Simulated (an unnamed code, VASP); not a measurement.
# PtSe2: VASP beside the unnamed code

The input POSCAR:

```
PtSe2
1.0
    3.7286503637      0.0000000000      0.0000000000
   -1.8643251819      3.2291059368      0.0000000000
    0.0000000000      0.0000000000      5.2771566385
Pt Se
1 2
Direct
    0.0000000000      0.0000000000      0.0000000000
    0.3333333333      0.6666666667      0.2462188963
    0.6666666667      0.3333333333      0.7537811037
```

File INCAR.step1:

```
PREC = Accurate ; ENCUT = 520
EDIFF = 1E-5 ; ISMEAR = -1
SIGMA = 0.02 ; LREAL = False
LASPH = True ; NELM = 100
ALGO = Normal ; ISIF = 2
LWAVE = True ; NBANDS = 18
GGA = PE ; KPAR = 4
```

Contents of INCAR.step2:

```
PREC = Accurate ; ENCUT = 520
EDIFF = 1E-7 ; ISMEAR = -1
SIGMA = 0.02 ; LREAL = False
LASPH = True ; NELM = 100
ALGO = Normal ; ISIF = 2
LWAVE = False ; LCHARG = True
GGA = PE ; LHFCALC = True
AEXX = 0.25 ; PRECFOCK = Normal
LVHAR = True ; NBANDS = 18
ISTART = 1 ; KPAR = 4
```

KPOINTS

```
regular mesh
0
Gamma
  6 6 4
```

Input for the unnamed code:

```yaml
crystal:
  lattice:
    - [3.7286503637, 0.0, 0.0]
    - [-1.8643251819, 3.2291059368, 0.0]
    - [0.0, 0.0, 5.2771566385]
  atoms:
    - { symbol: Pt, position: [0.0, 0.0, 0.0] }
    - { symbol: Se, position: [0.3333333333, 0.6666666667, 0.2462188963] }
    - { symbol: Se, position: [0.6666666667, 0.3333333333, 0.7537811037] }
kpoints:
  mp_grid: { grid: [6, 6, 4] }
hamiltonian:
  xc: pbe0
scf:
  occupations: { method: fermi_dirac, width: 0.02 }
  n_extra_bands: 4
output:
  forces: true
  stress: true
  eigenvalues: true
```

Alike in both runs: task single point; functional PBE0; k mesh 6 × 6 × 4; occupations fermi-dirac, width 0.02 eV; no spin polarisation.

```csv
,VASP,unnamed code
version,VASP 6.6.1,unnamed code
potentials or method,"VASP PAW PBE potentials, release 64 (Pt, Se)","plane waves, PAW"
plane-wave cutoff (eV),520,420
valence electrons in the cell,22,50
```

```tsv
	VASP	unnamed code	unnamed code less VASP
gap on the k mesh at the Fermi level (eV)	0.81	0.79	-0.021
pressure (GPa)	-0.8	-0.6	+0.26
traceless stress, the component that is largest in VASP (GPa)	0.58	0.53	-0.051
rms of the force components (eV/Å)	0.157	0.155	-0.0018
```

Atom by atom the forces differ by 0.002 eV/Å (rms over components). With one functional, cell and mesh, what is left measures potentials, basis and numerics. VASP's potentials hold 22 valence electrons a cell and the unnamed code's 50, so a difference there can come from the potentials and not from the codes. The unnamed code's warnings: stress exchange threshold loose, stress scf threshold loose.

Spin-orbit coupling is off throughout.

Time and hardware:

|  | VASP | unnamed code |
| --- | --- | --- |
| wall time | not given | 34 s |
| run on | 4 cores (one MPI rank each) | 4 threads |
| processor | virtual AMD Turin | Arm Neoverse V1 |
| launch command | `mpirun -np 4 vasp_std > vasp.out` | `dft run input.yaml --threads 4 --pin off --max-ram 7372MiB --backend cpu --events-out ev --progress --plain --runs-dir out` |

Each run was timed once on a shared host, so it is rough. A time includes anything else that the run computed. The unnamed code was a development build. These times show the scale of the cost.
